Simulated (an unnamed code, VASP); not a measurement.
## One calculation of ReS, two programs

The input POSCAR:

```
ReS
1.0
    0.0000000000      2.3669614094      2.3669614094
    2.3669614094      0.0000000000      2.3669614094
    2.3669614094      2.3669614094      0.0000000000
Re S
1 1
Direct
    0.0000000000      0.0000000000      0.0000000000
    0.5000000000      0.5000000000      0.5000000000
```

INCAR.step1

```
SYSTEM = ReS
  ALGO = Normal
  EDIFF = 1E-4
  ENCUT = 600
  GGA = PE
  ISMEAR = 0
  ISPIN = 2
  LASPH = .True.
  LCHARG = .False.
  LMAXMIX = 4
  LREAL = .False.
  LWAVE = .True.
  MAGMOM = 1.01 0
  NELM = 150
  PREC = Accurate
  SIGMA = 0.1
```

The input INCAR.step2:

```
SYSTEM = ReS
  ALGO = Normal
  EDIFF = 1E-6
  EDIFFG = -0.05
  ENCUT = 600
  IBRION = 2
  ISIF = 3
  ISMEAR = 0
  ISPIN = 2
  ISTART = 1
  LASPH = .True.
  LCHARG = .False.
  LMAXMIX = 4
  LMIXTAU = .True.
  LORBIT = 11
  LREAL = .False.
  LWAVE = .False.
  MAGMOM = 1.01 0
  METAGGA = R2SCAN
  NELM = 150
  NSW = 100
  PREC = Accurate
  SIGMA = 0.1
```

Contents of KPOINTS:

```
k-points
0
Gamma
  8 8 8
  0 0 0
```

Input for the unnamed code:

```yaml
crystal:
  lattice:
    - [0.0, 2.3669614094, 2.3669614094]
    - [2.3669614094, 0.0, 2.3669614094]
    - [2.3669614094, 2.3669614094, 0.0]
  atoms:
    - { symbol: Re, position: [0.0, 0.0, 0.0], spin: 1.01 }
    - { symbol: S, position: [0.5, 0.5, 0.5] }
basis:
  ecutwfc: 500
kpoints:
  mp_grid: { grid: [8, 8, 8] }
hamiltonian:
  xc: r2scan
scf:
  occupations: { method: gaussian, width: 0.1 }
output:
  forces: true
  stress: true
  eigenvalues: true
  populations: true
magnetization:
  spin_polarized: true
relax:
  adjacent_minimum: "off"
  f_tol: 0.05
  max_steps: 80
  cell: { stress_tol: 0.5 }
```

Alike in both runs: task relaxation of cell and atoms; functional r2SCAN; k mesh 8 × 8 × 8; occupations gaussian, width 0.1 eV; collinear spin.

```csv
,VASP,unnamed code
version,VASP 6.6.1,unnamed code
potentials or method,"VASP PAW PBE potentials, release 64 (Re, S)","scalar-relativistic, plane waves, PAW"
plane-wave cutoff (eV),600,500
valence electrons in the cell,13,21
```

VASP gave:

* gap on the k mesh at the Fermi level, each at its own relaxed structure (eV): none
* net moment per atom (μB): 0.95
* size of the moment on the site where the two differ most (μB): 1.89
* relaxed volume (Å³/atom): 15.43
* relaxed length of the cell vector where the two differ most in proportion (Å): 3.520

**Question.** Which values does the unnamed code return?

**Answer.** gap on the k mesh at the Fermi level, each at its own relaxed structure (eV): none; net moment per atom (μB): 0.95; size of the moment on the site where the two differ most (μB): 1.42; relaxed volume (Å³/atom): 15.28; relaxed length of the cell vector where the two differ most in proportion (Å): 3.509.

VASP's potentials were made for PBE, not for r2SCAN. Site moments also hang on the region over which each program counts them. A gap of «none» marks a metal or a gap that the smearing closes. VASP's potentials hold 13 valence electrons a cell and the unnamed code's 21, so a difference there can come from the potentials and not from the codes.

Spin-orbit coupling is off throughout. Noted on VASP's run: the volume moved by over 15 %.

Time and hardware:

- unnamed code: 16 s of wall time on 1 thread of a virtual AMD Turin (Zen 5), started by `dft run input.yaml --threads 1 --pin off --max-ram 2560MiB --backend cpu --events-out ev --progress --plain --runs-dir out`.

Each time is that of a single run on a host shared with other jobs, which can slow it. The unnamed code's time covers its whole relaxation, of 4 steps. The unnamed code was a development build. These times show the scale of the cost.
